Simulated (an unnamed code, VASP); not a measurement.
# One calculation of SiC, two programs

```
CELL_PARAMETERS angstrom
2.17814 -2.17814 0.00000
2.17814 0.00000 -2.17814
9.58384 7.84132 8.71258
ATOMIC_POSITIONS crystal
Si 0.84168 0.00000 0.39580
Si 0.24168 0.33333 0.22913
Si 0.44168 0.66667 0.56247
Si 0.64168 0.00000 0.89580
Si 0.04168 0.33333 0.72913
Si 0.64168 0.66667 0.06247
C 0.49168 0.66667 0.43747
C 0.89168 0.00000 0.27080
C 0.09168 0.33333 0.60413
C 0.29168 0.66667 0.93747
C 0.69168 0.00000 0.77080
C 0.29168 0.33333 0.10413
```

Alike in both runs: task single point; functional r2SCAN; k mesh 10 × 10 × 2; occupations gaussian, width 0.05 eV; no spin polarisation.

```csv
,VASP,unnamed code
version,VASP 6.6.1,unnamed code
potentials or method,"VASP PAW PBE potentials, release 64 (Si, C)","scalar-relativistic, plane waves, PAW"
plane-wave cutoff (eV),520,500
valence electrons in the cell,48,48
```

VASP gave:

| Quantity | Value |
| --- | --- |
| gap on the k mesh at the Fermi level (eV) | 0.89 |
| least direct gap on the mesh (eV) | 1.51 |
| pressure (GPa) | -1.2 |
| traceless stress, the component that is largest in VASP (GPa) | -6.44 |
| rms of the force components (eV/Å) | 0.396 |

**Question.** Which values does the unnamed code return?

**Answer.** gap on the k mesh at the Fermi level (eV): 0.89; least direct gap on the mesh (eV): 1.52; pressure (GPa): -1.1; traceless stress, the component that is largest in VASP (GPa): -6.42; rms of the force components (eV/Å): 0.396.

VASP's potentials were made for PBE, not for r2SCAN. Atom by atom the forces differ by 0.005 eV/Å (rms over components). The functional is the same, so the differences come from potentials, cutoffs and numerics.

How long it took:

|  | VASP | unnamed code |
| --- | --- | --- |
| wall time | not given | 37 s |
| run on | 1 core | 2 threads |
| processor | AMD EPYC 9R45 (Zen 5) | virtual AMD Turin (Zen 5) |
| launch command | `mpirun -np 1 vasp_std > vasp.out` | `dft run input.yaml --threads 2 --pin off --max-ram 5120MiB --backend cpu --events-out ev --progress --plain --runs-dir out` |

Each run was timed once on a shared host, so it is rough. A run may also have computed things that aren't shown. The unnamed code was a development build.
